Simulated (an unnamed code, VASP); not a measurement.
**MnSb in VASP and in the unnamed code**

```
Mn Sb
1.0
     4.21804    0.00000    0.00000
    -2.10902    3.65293    0.00000
     0.00000    0.00000    5.87477
Mn Sb
2 2
Direct
  0.00000 0.00000 0.00000
  0.00000 0.00000 0.50000
  0.33333 0.66667 0.25000
  0.66667 0.33333 0.75000
```

Change from the starting cell: volume scaled by 1.05, PAW files.

Alike in both runs: task single point; functional PBEsol; k mesh 9 × 9 × 6; occupations fermi-dirac, width 0.1 eV; collinear spin.

|  | VASP | unnamed code |
| --- | --- | --- |
| version | VASP 6.6.1 | unnamed code |
| potentials or method | VASP PAW PBE potentials, release 64 (Mn_pv, Sb) | PAW with the unnamed code's default frozen-core files, scalar-relativistic |
| plane-wave cutoff (eV) | 520 | 420 |
| valence electrons in the cell | 36 | 60 |

VASP gave:

- pressure (GPa): -8.8
- traceless stress, the component that is largest in VASP (GPa): -0.61
- net moment per atom (μB): 1.73
- size of the moment on the site where the two differ most (μB): 3.50

Task: Which values does the unnamed code return?

Result: Pressure (GPa): -8.9; traceless stress, the component that is largest in VASP (GPa): -0.60; net moment per atom (μB): 1.73; size of the moment on the site where the two differ most (μB): 3.55.

VASP's potentials were made for PBE, not for PBEsol. Site moments also hang on the region over which each program counts them. VASP's potentials hold 36 valence electrons a cell and the unnamed code's 60, so a difference there can come from the potentials and not from the codes.

Spin-orbit coupling is off throughout.

How long it took:

- unnamed code: 10 s of wall time on 2 threads of an Intel Xeon Platinum 8488C (Sapphire Rapids), started by `dft run input.yaml --threads 2 --pin off --max-ram 6144MiB --backend cpu --events-out ev --progress --plain --runs-dir out`.

Each run was timed once on a shared host, so it is rough. A time includes anything else that the run computed. The unnamed code was a development build.
